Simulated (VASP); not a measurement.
Input of a VASP 6.6.1 run:

The input INCAR:

```
SYSTEM = Si
  ALGO = Normal
  EDIFF = 1E-7
  EDIFFG = -0.01
  ENCUT = 500
  GGA = PE
  GGA_COMPAT = .FALSE.
  IBRION = 2
  ISIF = 3
  ISMEAR = 1
  LASPH = .TRUE.
  LCHARG = .FALSE.
  LREAL = .FALSE.
  LWAVE = .FALSE.
  NELM = 120
  NELMIN = 4
  NSW = 50
  PREC = Accurate
  SIGMA = 0.05
```

File KPOINTS:

```
k-points
0
G
  12 12 12
  0 0 0
```

POSCAR

```
Si
1.0
    2.5270000000      0.0000000000      0.0000000000
   -1.2635000000      2.1884462000      0.0000000000
    0.0000000000      0.0000000000      2.3730000000
Si
1
Direct
    0.0000000000      0.0000000000      0.0000000000
```

Potentials or basis: VASP PAW PBE potentials, release 64 (Si).

The run is started by

```console
$ cat potpaw_PBE.64/Si/POTCAR > POTCAR
$ mpirun -np 1 vasp_std > vasp.out
```

Q: What does it give for the band gap on the k mesh?

A: Zero (bands 2 and 3 overlap by 11.71 eV).

Q: Estimate the relaxed cell.

A: a = 2.629 Å, b = 2.629 Å, c = 2.518 Å, α = 90.00°, β = 90.00°, γ = 120.00°.

Q: Estimate the relaxed volume.

A: 15.07 Å³/atom.

Q: Predict the space group after relaxing (to 0.1 Å).

A: P6/mmm (No. 191).

Final structure:
```xyz
1
Lattice="2.6292 0.0000 0.0000 -1.3146 2.2769 0.0000 0.0000 0.0000 2.5179" Properties=species:S:1:pos:R:3 pbc="T T T"
Si    1.3146    2.2769    0.0000
```

PBE usually gives volumes a little too large and moduli too small. Zero-point motion and thermal expansion aren't in these numbers.

Run time: the PBE cell relaxation behind this needed 21 s of wall time on one MPI rank of Intel Xeon Platinum 8259CL (Skylake/Cascade Lake). The host was shared with other jobs.
